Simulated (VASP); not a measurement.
A run of VASP 6.6.1 is set up as follows.

File INCAR:

```
SYSTEM = Bi
  PREC = Accurate
  ENCUT = 600
  EDIFF = 1E-7
  ISMEAR = 0
  SIGMA = 0.1
  LREAL = .FALSE.
  LASPH = .TRUE.
  NELM = 60
  ALGO = Fast
  ISIF = 4
  LWAVE = .FALSE.
  LCHARG = .FALSE.
  GGA = PE
  IVDW = 12
  IBRION = 2
  NSW = 50
  EDIFFG = -0.01
```

KPOINTS

```
Automatic mesh
0
G
  12 12 12
  0 0 0
```

File POSCAR:

```
Bi
1.0
    2.3189155930      1.3388265419      4.0820915332
   -2.3189155930      1.3388265419      4.0820915332
    0.0000000000     -2.6776530837      4.0820915332
Bi
2
Direct
    0.2340402600      0.2340402600      0.2340402600
    0.7659597400      0.7659597400      0.7659597400
```

Potentials or basis: VASP PAW PBE potentials, release 64 (Bi_d).

Command:

```sh
$ cat potpaw_PBE.64/Bi_d/POTCAR > POTCAR
$ mpirun -np 1 vasp_std > vasp.out
```

Question: Estimate the dispersion energy per atom.

Answer: -0.418 eV.

Question: Predict the band gap on the k mesh.

Answer: Zero (bands 15 and 16 overlap by 0.21 eV).

Step by step:
```csv
step,energy change (eV),largest force (eV/Å),pressure (GPa),volume (Å³)
1,0.0000,0.1485,-3.17,76.04
2,-0.0021,0.1007,-3.03,76.04
3,-0.0041,0.0127,-2.77,76.04
4,-0.0043,0.0230,-2.67,76.04
5,-0.0047,0.0131,-2.63,76.04
6,-0.0049,0.0038,-2.59,76.04
```

Caveat: spin-orbit coupling is left out, which moves the levels of the heavy elements.

The PBE+D3(BJ) cell relaxation behind this (2 atoms in its input) took 11 min of wall time on one MPI rank of Intel Xeon 6975P-C (Granite Rapids). The host was shared with other jobs.
